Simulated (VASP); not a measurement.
# Sr (Fm-3m) in VASP: further runs

The runs below take Sr through single point, relaxation of cell and atoms, with PBE.

Everything below comes from runs of VASP 6.6.1. Logs are shortened: lines on timing, memory, paths and dates and some standing lists are left out, and cuts for length are marked.

## (1) The cell of the first run

It takes space group Fm-3m (No. 225, cubic). The conventional cell has a = 6.038 Å, b = 6.038 Å, c = 6.038 Å, α = 90.00°, β = 90.00°, γ = 90.00°. Within 5.6 Å of Sr (site symmetry m-3m) lie 12 Sr at 4.27 Å.

## (2) Single point, PBE

Input file INCAR:

```
  PREC = Accurate
  ENCUT = 520
  EDIFF = 1E-6
  ISMEAR = -1
  SIGMA = 0.1
  LREAL = False
  LASPH = True
  NELM = 100
  ALGO = Normal
  ISIF = 2
  LWAVE = False
  LCHARG = False
  GGA = PE
  NBANDS = 11
```

Input file KPOINTS:

```
Automatic mesh
0
Gamma
  9 9 9
```

Input file POSCAR:

```
Sr
1.0
    0.0000000000      3.0191365063      3.0191365063
    3.0191365063      0.0000000000      3.0191365063
    3.0191365063      3.0191365063      0.0000000000
Sr
1
Direct
    0.0000000000      0.0000000000      0.0000000000
```

Potentials or basis: VASP PAW PBE potentials, release 64 (Sr_sv).

On the command line:

```sh
> cat potpaw_PBE.64/Sr_sv/POTCAR > POTCAR
> mpirun -np 1 vasp_std > vasp.out
```

OUTCAR:

```text
PREC = Accurate
   ENCUT = 520
   EDIFF = 1E-6
   ISMEAR = -1
   LREAL = False
   LASPH = True
   NELM = 100
   ISIF = 2
   GGA = PE

 ion  position               nearest neighbor table
   1  0.000  0.000  0.000-

  LATTYP: Found a face centered cubic cell.
 ALAT       =     6.0382730126

  Lattice vectors:

 A1 = (   0.0000000000,   3.0191365063,   3.0191365063)
 A2 = (   3.0191365063,   0.0000000000,   3.0191365063)
 A3 = (   3.0191365063,   3.0191365063,   0.0000000000)

Analysis of symmetry for initial positions (statically):
=====================================================================
 Subroutine PRICEL returns:
 Original cell was already a primitive cell.

 Routine SETGRP: Setting up the symmetry group for a
 face centered cubic supercell.

 Subroutine GETGRP returns: Found 48 space group operations
 (whereof 48 operations were pure point group operations)
 out of a pool of 48 trial point group operations.

The static configuration has the point symmetry O_h .

Analysis of symmetry for dynamics (positions and initial velocities):
=====================================================================
 Subroutine PRICEL returns:
 Original cell was already a primitive cell.

 Routine SETGRP: Setting up the symmetry group for a
 face centered cubic supercell.

 Subroutine GETGRP returns: Found 48 space group operations
 (whereof 48 operations were pure point group operations)
 out of a pool of 48 trial point group operations.

The dynamic configuration has the point symmetry O_h .

 Subroutine INISYM returns: Found 48 space group operations
 (whereof 48 operations are pure point group operations),
 and found     1 'primitive' translations

----------------------------------------------------------------------------------------

                                     Primitive cell

  volume of cell :      55.0400

  direct lattice vectors                    reciprocal lattice vectors
     0.000000000  3.019136506  3.019136506    -0.165610266  0.165610266  0.165610266
     3.019136506  0.000000000  3.019136506     0.165610266 -0.165610266  0.165610266
     3.019136506  3.019136506  0.000000000     0.165610266  0.165610266 -0.165610266

  length of vectors
     4.269703794  4.269703794  4.269703794     0.286845395  0.286845395  0.286845395

[... 79 lines left out ...]
   LREAL  =      F    real-space projection
   EDIFFG = 0.1E-04   stopping-criterion for IOM
   NSW    =      0    number of steps for IOM
   IBRION =     -1    ionic relax: 0-MD 1-quasi-New 2-CG
   NFREE  =      0    steps in history (QN), initial steepest desc. (CG)
   ISIF   =      2    stress and relaxation
   ISYM   =      2    0-nonsym 1-usesym 2-fastsym
   POTIM  = 0.5000    time-step for ionic-motion
   TEBEG  =    0.0;   TEEND  =   0.0 temperature during run
   PSTRESS=    0.0 pullay stress
   NELECT =      10.0000    total number of electrons
   NUPDOWN=      -1.0000    fix difference up-down
   EMIN   =  10.00;   EMAX   =-10.00  energy-range for DOS
   EFERMI =   0.00;   METHOD = LEGACY
   ISMEAR =    -1;   SIGMA  =   0.10  broadening in eV -4-tet -1-fermi 0-gaus
   EFERMI_NEDOS =   21; number of points for ismear=-14 and -15
   IALGO  =     38    algorithm
   IMIX   =      4    mixing-type and parameters
     AMIX     =   0.40;   BMIX     =  1.00
     AMIX_MAG =   1.60;   BMIX_MAG =  1.00
  volume/ion in A,a.u.               =      55.04       371.43
  Fermi-wavevector in a.u.,A,eV,Ry     =   0.927218  1.752189 11.697393  0.859734
  Thomas-Fermi vector in A             =   2.053265
   LORBIT       =      0    0 simple, 1 ext, 2 COOP (PROOUT), +10 PAW based schemes
   GGA     = PE    functional components
   LHFCALC =     F    Hartree Fock is set to
   AEXX    =    0.0000 exact exchange contribution
   IVDW    =     0    specifies the selected vdW correction
   LEPSILON=     F    determine dielectric tensor
   LRPA    =     F    only Hartree local field effects (RPA)
 non-spin polarized calculation
  energy-cutoff  :      520.00
  volume of cell :       55.04
 maximum number of plane-waves:      1491
   NGX = 15   NGY = 15   NGZ = 15

 number of electron      10.0000000 magnetization

 Free energy of the ion-electron system (eV)
  ---------------------------------------------------
  ext. energy  EPLUGINS =         0.00000000
  ---------------------------------------------------
  free energy    TOTEN  =        -1.65766219 eV

  energy without entropy =       -1.61244527  energy(sigma->0) =       -1.63505373

 E-fermi :   1.5623     XC(G=0):  -7.3476

 val. band max:        1.5238908706   @ k =  -0.3333   0.4444   0.2222
 cond. band min:       1.6107883388   @ k =  -0.4444   0.2222   0.0000
 fundamental gap:      0.0868974682
 Fermi energy:         1.5623392585

 k-point     1 :       0.0000    0.0000    0.0000
  band No.  band energies     occupation
      1     -35.0379      2.00000
      2     -16.9260      2.00000
      3     -16.9260      2.00000
      4     -16.9260      2.00000
      5      -2.0631      2.00000
      6       3.9243      0.00000
      7       3.9243      0.00000
      8       3.9243      0.00000
      9       5.3901      0.00000
     10       5.3901      0.00000
     11       8.6812      0.00000
[... 309 lines left out ...]
 k-point    24 :       0.4444    0.4444    0.0000
  band No.  band energies     occupation
      1     -35.0200      2.00000
      2     -17.1042      2.00000
      3     -16.9950      2.00000
      4     -16.9950      2.00000
      5       0.8146      1.99887
      6       1.9668      0.03441
      7       2.6625      0.00003
      8       6.1781      0.00000
      9       6.1781      0.00000
     10       6.3976      0.00000
     11       7.5138      0.00000

 [... further k-points ...]

------------------------ aborting loop because EDIFF is reached ----------------------------------------

  FORCE on cell =-STRESS in cart. coord.  units (eV):
  Direction    XX          YY          ZZ          XY          YZ          ZX
  --------------------------------------------------------------------------------------
  -------------------------------------------------------------------------------------
  Total        0.0047200      0.0047200      0.0047200     -0.0000000      0.0000000     -0.0000000
  in kB        0.1373954      0.1373954      0.1373954     -0.0000000      0.0000000     -0.0000000
  external PRESSURE =       0.1373954 kB  Pullay stress =       0.0000000 kB

 VOLUME and BASIS-vectors are now :
 -----------------------------------------------------------------------------
  energy-cutoff  :      520.00
  volume of cell :       55.04
      direct lattice vectors                 reciprocal lattice vectors
     0.000000000  3.019136506  3.019136506    -0.165610266  0.165610266  0.165610266
     3.019136506  0.000000000  3.019136506     0.165610266 -0.165610266  0.165610266
     3.019136506  3.019136506  0.000000000     0.165610266  0.165610266 -0.165610266

 POSITION                                       TOTAL-FORCE (eV/Angst)
 -----------------------------------------------------------------------------------
      0.00000      0.00000      0.00000         0.000000      0.000000     -0.000000
 -----------------------------------------------------------------------------------
    total drift:                                0.000000      0.000000      0.000000

  FREE ENERGIE OF THE ION-ELECTRON SYSTEM (eV)
  ---------------------------------------------------
  free  energy   TOTEN  =        -1.6576621864 eV

  energy  without entropy=       -1.6124452746  energy(sigma->0) =       -1.63505373
```

stdout:

```text
POSCAR found type information on POSCAR Sr
 POSCAR found :  1 types and       1 ions
 scaLAPACK will be used
 LDA part: xc-table for (Slater+PW92), standard interpolation
 POSCAR, INCAR and KPOINTS ok, starting setup
 FFT: planning ... GRIDC
 FFT: planning ... GRID_SOFT
 FFT: planning ... GRID
 WAVECAR not read
 entering main loop
```

Run time: 5.8 s. Hardware: 1 thread of Intel Xeon 8481C, shared host; peak memory 0.17 GiB.

What came out:

* Free energy: -1.6577 eV
* Pressure: 0.0 GPa

## (3) Single point, PBE (48.44 Å³/atom)

This run uses another cell than the first one, of 48.44 Å³/atom.

Input file INCAR:

```
PREC = Accurate ; ENCUT = 520
EDIFF = 1E-7 ; ISMEAR = -1
SIGMA = 0.1 ; LREAL = F
LASPH = T ; NELM = 100
ALGO = Normal ; ISIF = 2
LWAVE = F ; LCHARG = F
GGA = PE ; NBANDS = 11
```

Input file KPOINTS:

```
regular mesh
0
Gamma
  15 15 15
```

Input file POSCAR:

```
Sr
1.0
    0.0000000000      2.8931901215      2.8931901215
    2.8931901215      0.0000000000      2.8931901215
    2.8931901215      2.8931901215      0.0000000000
Sr
1
Direct
    0.0000000000      0.0000000000      0.0000000000
```

Potentials or basis: VASP PAW PBE potentials, release 64 (Sr_sv).

On the command line:

```sh
> cat potpaw_PBE.64/Sr_sv/POTCAR > POTCAR
> mpirun -np 1 vasp_std > vasp.out
```

OUTCAR:

```text
PREC = Accurate
   ENCUT = 520
   EDIFF = 1E-7
   ISMEAR = -1
   LREAL = F
   LASPH = T
   NELM = 100
   ISIF = 2
   GGA = PE

 ion  position               nearest neighbor table
   1  0.000  0.000  0.000-

  LATTYP: Found a face centered cubic cell.
 ALAT       =     5.7863802430

  Lattice vectors:

 A1 = (   0.0000000000,   2.8931901215,   2.8931901215)
 A2 = (   2.8931901215,   0.0000000000,   2.8931901215)
 A3 = (   2.8931901215,   2.8931901215,   0.0000000000)

Analysis of symmetry for initial positions (statically):
=====================================================================
 Subroutine PRICEL returns:
 Original cell was already a primitive cell.

 Routine SETGRP: Setting up the symmetry group for a
 face centered cubic supercell.

 Subroutine GETGRP returns: Found 48 space group operations
 (whereof 48 operations were pure point group operations)
 out of a pool of 48 trial point group operations.

The static configuration has the point symmetry O_h .

Analysis of symmetry for dynamics (positions and initial velocities):
=====================================================================
 Subroutine PRICEL returns:
 Original cell was already a primitive cell.

 Routine SETGRP: Setting up the symmetry group for a
 face centered cubic supercell.

 Subroutine GETGRP returns: Found 48 space group operations
 (whereof 48 operations were pure point group operations)
 out of a pool of 48 trial point group operations.

The dynamic configuration has the point symmetry O_h .

 Subroutine INISYM returns: Found 48 space group operations
 (whereof 48 operations are pure point group operations),
 and found     1 'primitive' translations

----------------------------------------------------------------------------------------

                                     Primitive cell

  volume of cell :      48.4352

  direct lattice vectors                    reciprocal lattice vectors
     0.000000000  2.893190121  2.893190121    -0.172819614  0.172819614  0.172819614
[... 109 lines left out ...]
   GGA     = PE    functional components
   LHFCALC =     F    Hartree Fock is set to
   AEXX    =    0.0000 exact exchange contribution
   IVDW    =     0    specifies the selected vdW correction
   LEPSILON=     F    determine dielectric tensor
   LRPA    =     F    only Hartree local field effects (RPA)
 non-spin polarized calculation
  energy-cutoff  :      520.00
  volume of cell :       48.44
 maximum number of plane-waves:      1326
   NGX = 15   NGY = 15   NGZ = 15

 number of electron      10.0000000 magnetization

 Free energy of the ion-electron system (eV)
  ---------------------------------------------------
  ext. energy  EPLUGINS =         0.00000000
  ---------------------------------------------------
  free energy    TOTEN  =        -1.62361530 eV

  energy without entropy =       -1.58513811  energy(sigma->0) =       -1.60437671

 E-fermi :   2.0367     XC(G=0):  -7.7451

 val. band max:        2.0169687074   @ k =  -0.2667   0.4667   0.2000
 cond. band min:       2.0970056016   @ k =  -0.4000   0.2667   0.0000
 fundamental gap:      0.0800368942
 Fermi energy:         2.0366909684

 k-point     1 :       0.0000    0.0000    0.0000
  band No.  band energies     occupation
      1     -34.3354      2.00000
      2     -16.1934      2.00000
      3     -16.1934      2.00000
      4     -16.1934      2.00000
      5      -1.7924      2.00000
      6       4.5208      0.00000
      7       4.5208      0.00000
      8       4.5208      0.00000
      9       6.2023      0.00000
     10       6.2023      0.00000
     11       9.5451      0.00000
[... 309 lines left out ...]
 k-point    24 :       0.2000    0.1333    0.0000
  band No.  band energies     occupation
      1     -34.3265      2.00000
      2     -16.2811      2.00000
      3     -16.2211      2.00000
      4     -16.2186      2.00000
      5      -1.0893      2.00000
      6       3.6724      0.00000
      7       4.7764      0.00000
      8       4.8575      0.00000
      9       5.2634      0.00000
     10       6.4434      0.00000
     11      10.8675      0.00000

 [... further k-points ...]

------------------------ aborting loop because EDIFF is reached ----------------------------------------

  FORCE on cell =-STRESS in cart. coord.  units (eV):
  Direction    XX          YY          ZZ          XY          YZ          ZX
  --------------------------------------------------------------------------------------
  -------------------------------------------------------------------------------------
  Total        0.5624744      0.5624744      0.5624744      0.0000000     -0.0000000      0.0000000
  in kB       18.6059733     18.6059733     18.6059733      0.0000000     -0.0000000      0.0000000
  external PRESSURE =      18.6059733 kB  Pullay stress =       0.0000000 kB

 VOLUME and BASIS-vectors are now :
 -----------------------------------------------------------------------------
  energy-cutoff  :      520.00
  volume of cell :       48.44
      direct lattice vectors                 reciprocal lattice vectors
     0.000000000  2.893190121  2.893190121    -0.172819614  0.172819614  0.172819614
     2.893190121  0.000000000  2.893190121     0.172819614 -0.172819614  0.172819614
     2.893190121  2.893190121  0.000000000     0.172819614  0.172819614 -0.172819614

 POSITION                                       TOTAL-FORCE (eV/Angst)
 -----------------------------------------------------------------------------------
      0.00000      0.00000      0.00000        -0.000000      0.000000      0.000000
 -----------------------------------------------------------------------------------
    total drift:                               -0.000000     -0.000000      0.000000

  FREE ENERGIE OF THE ION-ELECTRON SYSTEM (eV)
  ---------------------------------------------------
  free  energy   TOTEN  =        -1.6236153045 eV

  energy  without entropy=       -1.5851381136  energy(sigma->0) =       -1.60437671
```

OSZICAR:

```text
N       E                     dE             d eps       ncg     rms          rms(c)
DAV:   1     0.356887891052E+02    0.35689E+02   -0.48610E+03  2640   0.797E+02
DAV:   2    -0.750388030986E-01   -0.35764E+02   -0.35086E+02  3135   0.153E+02
DAV:   3    -0.154999918407E+01   -0.14750E+01   -0.14594E+01  3824   0.237E+01
DAV:   4    -0.162522134684E+01   -0.75222E-01   -0.75074E-01  3414   0.465E+00
DAV:   5    -0.162710146950E+01   -0.18801E-02   -0.18800E-02  3736   0.609E-01    0.124E+01
DAV:   6    -0.162491927550E+01    0.21822E-02   -0.58040E-03  3110   0.864E-01    0.707E+00
DAV:   7    -0.162360103686E+01    0.13182E-02   -0.10770E-02  3286   0.114E+00    0.252E-01
DAV:   8    -0.162359129948E+01    0.97374E-05   -0.82968E-04  3886   0.173E-01    0.557E-02
DAV:   9    -0.162360949767E+01   -0.18198E-04   -0.24428E-05  3454   0.305E-02    0.222E-02
DAV:  10    -0.162361584250E+01   -0.63448E-05   -0.33101E-06  3078   0.162E-02    0.695E-03
DAV:  11    -0.162361539282E+01    0.44969E-06   -0.18367E-07  3160   0.355E-03    0.401E-03
DAV:  12    -0.162361530446E+01    0.88361E-07   -0.50886E-08  1917   0.125E-03
   1 F= -.16236153E+01 E0= -.16043767E+01  d E =-.384772E-01
```

It took 22 s on 1 thread of Intel Xeon 8481C, shared host; peak memory 0.21 GiB.

Results:

| Quantity | Value |
| --- | --- |
| Free energy | -1.6236 eV |
| Pressure | 1.9 GPa |

Levels at points of the mesh, in eV from the Fermi level:
```tsv
k point	band 1	band 2	band 3	band 4	band 5	band 6	band 7	band 8	band 9	band 10
(0.00, 0.00, 0.00)	-36.37	-18.23	-18.23	-18.23	-3.83	2.48	2.48	2.48	4.17	4.17
```

(Part 1 of 2 ends here.)
